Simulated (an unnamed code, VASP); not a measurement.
# MoS2: VASP beside the unnamed code

File INCAR:

```
ALGO = Normal
EDIFF = 1E-6
ENCUT = 520
GGA = CA
ISIF = 2
ISMEAR = -1
LASPH = True
LCHARG = False
LREAL = False
LWAVE = False
NBANDS = 20
NELM = 60
PREC = Accurate
SIGMA = 0.1
```

KPOINTS

```
k-points
0
Gamma
  11 11 11
```

The input POSCAR:

```
MoS2
1.0
    1.6267001181      0.9391759031      6.2738986704
   -1.6267001181      0.9391759031      6.2738986704
    0.0000000000     -1.8783518062      6.2738986704
Mo S
1 2
Direct
    0.0000000000      0.0000000000      0.0000000000
    0.7500000000      0.7500000000      0.7500000000
    0.2500000000      0.2500000000      0.2500000000
```

Input for the unnamed code:

```yaml
crystal:
  lattice:
    - [1.6267001180735416, 0.9391759031114609, 6.273898670400096]
    - [-1.6267001180735416, 0.9391759031114609, 6.273898670400096]
    - [0.0, -1.8783518062229219, 6.273898670400096]
  atoms:
    - { symbol: Mo, position: [0.0, 0.0, 0.0] }
    - { symbol: S, position: [0.75, 0.75, 0.75] }
    - { symbol: S, position: [0.25, 0.25, 0.25] }
basis:
  ecutwfc: 450.0
kpoints:
  mp_grid:
    grid: [11, 11, 11]
hamiltonian:
  xc: lda
scf:
  occupations:
    method: fermi_dirac
output:
  stress: true
```

Alike in both runs: task single point; functional LDA; k mesh 11 × 11 × 11; no spin polarisation.

|  | VASP | unnamed code |
| --- | --- | --- |
| version | VASP 6.6.1 | unnamed code |
| potentials or method | VASP PAW LDA potentials, release 64 (Mo_sv, S), cutoff 520 eV | plane waves, PAW |
| occupations | fermi-dirac, width 0.1 eV | fermi-dirac |
| valence electrons in the cell | 26 | 26 |

```csv
,VASP,unnamed code,unnamed code less VASP
pressure (GPa),-9.6,-9.7,-0.10
"traceless stress, the component that is largest in VASP (GPa)",1.75,1.74,-0.010
```

LDA's correlation is that of Perdew and Zunger in VASP and of Perdew and Wang (1992) in the unnamed code.
